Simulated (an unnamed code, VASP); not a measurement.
# Ge in VASP and in the unnamed code

```xyz
2
Lattice="3.7040 0.0000 0.0000 -1.8520 3.2078 0.0000 0.0000 0.0000 28.0000" Properties=species:S:1:pos:R:3 pbc="T T T"
Ge    0.0000    2.1385   14.3570
Ge    1.8520    1.0693   13.6430
```

Alike in both runs: task single point; functional LDA; k mesh 12 × 12 × 1; occupations gaussian, width 0.1 eV; no spin polarisation.

|  | VASP | unnamed code |
| --- | --- | --- |
| version | VASP 6.6.1 | unnamed code |
| potentials or method | VASP PAW LDA potentials, release 64 (Ge_d), cutoff 520 eV | scalar-relativistic, plane waves, PAW |
| valence electrons in the cell | 28 | 28 |

The unnamed code gave:

- gap on the k mesh at the Fermi level (eV): none
- rms of the force components (eV/Å): 0.250

Q: Which values does VASP return?

A: gap on the k mesh at the Fermi level (eV): none; rms of the force components (eV/Å): 0.265.

LDA's correlation is that of Perdew and Zunger in VASP and of Perdew and Wang (1992) in the unnamed code. Atom by atom the forces differ by 0.015 eV/Å (rms over components). A gap of «none» marks a metal or a gap that the smearing closes.

Run times:

|  | VASP | unnamed code |
| --- | --- | --- |
| wall time | not given | 5.4 s |
| run on | 1 core | 1 thread |
| processor | AMD EPYC 7R43 (Zen 3) | Arm Neoverse V2 |
| launch command | `mpirun -np 1 vasp_std > vasp.out` | `dft run input.yaml --threads 1 --pin off --max-ram 3072MiB --backend cpu --events-out ev --progress --plain --runs-dir out` |

Each run was timed once on a host shared with other jobs, which can slow it. A run may also have computed things that aren't shown. The unnamed code was a development build. These times show the scale of the cost.
